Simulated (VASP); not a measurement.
A run of VASP 6.6.1 is set up as follows.

The input POSCAR:

```
HgTe
1.0
    4.6760957523      0.0000000000      0.0000000000
   -2.3380478761      4.0496177120      0.0000000000
    0.0000000000      0.0000000000     10.3836046905
Hg Te
3 3
Direct
    0.3088724704      0.3088724704      0.0000000000
    0.0000000000      0.6911275296      0.6666666667
    0.6911275296      0.0000000000      0.3333333333
    0.4888568609      0.4888568609      0.5000000000
    0.0000000000      0.5111431391      0.1666666667
    0.5111431391      0.0000000000      0.8333333333
```

Contents of INCAR.step1:

```
PREC = Accurate
ENCUT = 550
ISMEAR = 0
SIGMA = 0.02
LREAL = F
LASPH = T
NELM = 120
NBANDS = 36
GGA = PE
ALGO = Normal
EDIFF = 1E-5
LWAVE = T
LCHARG = F
GGA_COMPAT = F
```

The input INCAR.step2:

```
PREC = Accurate
ENCUT = 550
EDIFF = 1E-6
ISMEAR = 0
SIGMA = 0.02
LREAL = F
LASPH = T
NELM = 120
ALGO = Normal
ISIF = 2
LWAVE = F
LCHARG = F
METAGGA = R2SCAN
LMIXTAU = T
NBANDS = 36
ISTART = 1
GGA_COMPAT = F
```

Contents of KPOINTS:

```
Automatic mesh
0
Gamma
  6 6 4
```

Potentials or basis: VASP PAW PBE potentials, release 64 (Hg, Te).

Launch:

```console
$ cat potpaw_PBE.64/Hg/POTCAR potpaw_PBE.64/Te/POTCAR > POTCAR
$ cp INCAR.step1 INCAR
$ mpirun -np 1 vasp_std > vasp.out
$ cp INCAR.step2 INCAR
$ mpirun -np 1 vasp_std > vasp.out
```

Task: Predict the band gap on the k mesh.

Result: 0.94 eV (least direct gap 1.11 eV).

Task: Predict the pressure.

Result: 0.1 GPa.

Task: Estimate the largest force.

Result: 0.033 eV/Å.

Forces on the atoms (eV/Å):
```
Hg   0.003  0.006  0.000
Hg   0.003 -0.006  0.000
Hg  -0.006  0.000  0.000
Te  -0.017 -0.029  0.000
Te  -0.017  0.029  0.000
Te   0.033  0.000  0.000
```

Caveat: the PAW data sets were made with another functional, which shifts forces and pressure a little; spin-orbit coupling is left out, which moves the levels of the heavy elements. A k mesh can miss the band edges.

Run time: the r2SCAN single point behind this (6 atoms in its input) took 22 min of wall time on one MPI rank of virtual AMD Turin. The host was shared, so the time is rough.
